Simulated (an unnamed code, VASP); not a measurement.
# One calculation of GaAsSe3, two programs

```
Ga As Se
1.0
     4.68016    0.00000    0.00000
     0.00000    4.68016    0.00000
     0.00000    0.00000    5.17035
Ga As Se
1 1 3
Cartesian
  2.3401 2.3401 3.0118
  0.0000 0.0000 0.6390
  0.0000 2.3401 2.5550
  2.3401 0.0000 2.5550
  2.3401 2.3401 5.1485
```

Change from the starting cell: species swapped into the TiPbO3 type (P4mm, No. 99).

Alike in both runs: task relaxation of cell and atoms; functional PBE; k mesh 3 × 3 × 3; occupations gaussian, width 0.15 eV; no spin polarisation.

|  | VASP | unnamed code |
| --- | --- | --- |
| version | VASP 6.6.1 | unnamed code |
| potentials or method | VASP PAW PBE potentials, release 64 (Ga_d, As, Se), cutoff 500 eV | scalar-relativistic, plane waves, PAW |
| valence electrons in the cell | 36 | 76 |

|  | VASP | unnamed code | unnamed code less VASP |
| --- | --- | --- | --- |
| gap on the k mesh at the Fermi level, each at its own relaxed structure (eV) | none | none | - |
| relaxed volume (Å³/atom) | 26.53 | 26.45 | -0.078 |
| relaxed cell length with the largest relative difference (Å) | 5.846 | 5.831 | -0.0150 |

A gap of «none» marks a metal or a gap that the smearing closes. VASP's potentials hold 36 valence electrons a cell and the unnamed code's 76, so a difference there can come from the potentials and not from the codes.

The k mesh is coarse, so the values compare programs but aren't converged. Noted on VASP's run: the volume moved by over 15 %.

Time and hardware:

|  | VASP | unnamed code |
| --- | --- | --- |
| wall time | not given | 74 s |
| run on | 1 core | 1 thread |
| processor | Intel Xeon 6975P-C (Granite Rapids) | AMD EPYC 7571 |
| launch command | `mpirun -np 1 vasp_std > vasp.out` | `dft run input.yaml --threads 1 --pin off --max-ram 2560MiB --backend cpu --events-out ev --progress --plain --runs-dir out` |

Each time is that of a single run on a shared host, so it is rough. The unnamed code's time covers its whole relaxation, of 8 steps. The unnamed code was a development build. These times show the scale of the cost.
